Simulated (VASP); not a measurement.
A run of VASP 6.6.1:

File POSCAR:

```
FeO
1.0
    0.0000000000      2.1554001600      2.1554001600
    2.1554001600      0.0000000000      2.1554001600
    2.1554001600      2.1554001600      0.0000000000
Fe O
1 1
Direct
    0.0000000000      0.0000000000      0.0000000000
    0.5000000000      0.5000000000      0.5000000000
```

INCAR.step1

```
PREC = Accurate ; ENCUT = 660
ISMEAR = 0 ; SIGMA = 0.05
LREAL = F ; LASPH = T
NELM = 200 ; ISPIN = 2
MAGMOM = 3.91 0.27 ; LMAXMIX = 4
LDAU = T ; LDAUTYPE = 1
LDAUL = 2 -1 ; LDAUU = 2.5 0
LDAUJ = 0.5 0 ; NBANDS = 18
GGA = PE ; ALGO = Normal
EDIFF = 1E-5 ; LWAVE = T
LCHARG = F ; GGA_COMPAT = F
```

File INCAR.step2:

```
PREC = Accurate ; ENCUT = 660
EDIFF = 1E-6 ; ISMEAR = 0
SIGMA = 0.05 ; LREAL = F
LASPH = T ; NELM = 200
ALGO = Normal ; ISIF = 2
LWAVE = F ; LCHARG = F
ISPIN = 2 ; MAGMOM = 3.91 0.27
LORBIT = 11 ; LMAXMIX = 4
LDAU = T ; LDAUTYPE = 1
LDAUL = 2 -1 ; LDAUU = 2.5 0
LDAUJ = 0.5 0 ; LDAUPRINT = 1
METAGGA = R2SCAN ; LMIXTAU = T
NBANDS = 18 ; ISTART = 1
GGA_COMPAT = F
```

KPOINTS

```
regular mesh
0
Gamma
  8 8 8
```

Potentials or basis: VASP PAW PBE potentials, release 64 (Fe, O).

Command:

```console
$ cat potpaw_PBE.64/Fe/POTCAR potpaw_PBE.64/O/POTCAR > POTCAR
$ cp INCAR.step1 INCAR
$ mpirun -np 1 vasp_std > vasp.out
$ cp INCAR.step2 INCAR
$ mpirun -np 1 vasp_std > vasp.out
```

Hardware: 1 thread of Intel(R) Xeon(R) Processor (Emerald Rapids) (shared host).

Question: How long does it take, and how much memory?

Answer: Wall time 110 s on 1 thread of Intel(R) Xeon(R) Processor (Emerald Rapids) (shared host), peak memory 0.2 GiB. Counts: k points 29.
